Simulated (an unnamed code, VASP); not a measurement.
# ZnS in VASP and in the unnamed code

```
CELL_PARAMETERS angstrom
3.82000 0.00000 0.00000
-1.91000 3.30822 0.00000
0.00000 0.00000 24.96000
ATOMIC_POSITIONS crystal
Zn 0.00000 0.00000 0.00000
Zn 0.00000 0.00000 0.50000
Zn 0.33333 0.66667 0.12493
Zn 0.66667 0.33333 0.62493
Zn 0.33333 0.66667 0.37509
Zn 0.66667 0.33333 0.87509
Zn 0.33333 0.66667 0.75001
Zn 0.66667 0.33333 0.25001
S 0.00000 0.00000 0.09376
S 0.00000 0.00000 0.59376
S 0.33333 0.66667 0.21869
S 0.66667 0.33333 0.71869
S 0.33333 0.66667 0.46883
S 0.66667 0.33333 0.96883
S 0.33333 0.66667 0.84389
S 0.66667 0.33333 0.34389
```

Alike in both runs: functional PBE; k mesh 8 × 8 × 2; occupations fermi-dirac, width 0.02 eV; no spin polarisation.

The unnamed code relaxed the structure, and its values are those at the end. VASP's run is a single point on that final structure, the one shown.

```csv
,VASP,unnamed code
version,VASP 6.6.1,unnamed code
potentials or method,"VASP PAW PBE potentials, release 64 (Zn, S)","plane-wave PAW, scalar-relativistic"
plane-wave cutoff (eV),520,420
valence electrons in the cell,144,144
```

|  | VASP | unnamed code | unnamed code less VASP |
| --- | --- | --- | --- |
| gap on the k mesh at the Fermi level (eV) | 2.14 | 2.13 | -0.005 |
| pressure (GPa) | 1.8 | 1.7 | -0.15 |
| rms of the force components (eV/Å) | 0.004 | 0.004 | -0.0001 |

The unnamed code's warnings: stress scf threshold loose.

How long it took:

|  | VASP | unnamed code |
| --- | --- | --- |
| wall time | not given | 95 s |
| run on | 1 MPI rank | 1 thread |
| processor | AMD EPYC 7R13 (Zen 3) | Arm Neoverse V2 |
| GPUs | 1 NVIDIA H100 GPU | none |
| launch command | `mpirun -np 1 vasp_std > vasp.out` | `dft run input.yaml --threads 1 --pin off --max-ram 2560MiB --backend cpu --events-out ev --progress --plain --runs-dir out` |

Each time is that of a single run on a shared host, so it is rough. The unnamed code's time covers its whole relaxation, of 2 steps. The unnamed code was a development build. These times show the scale of the cost.
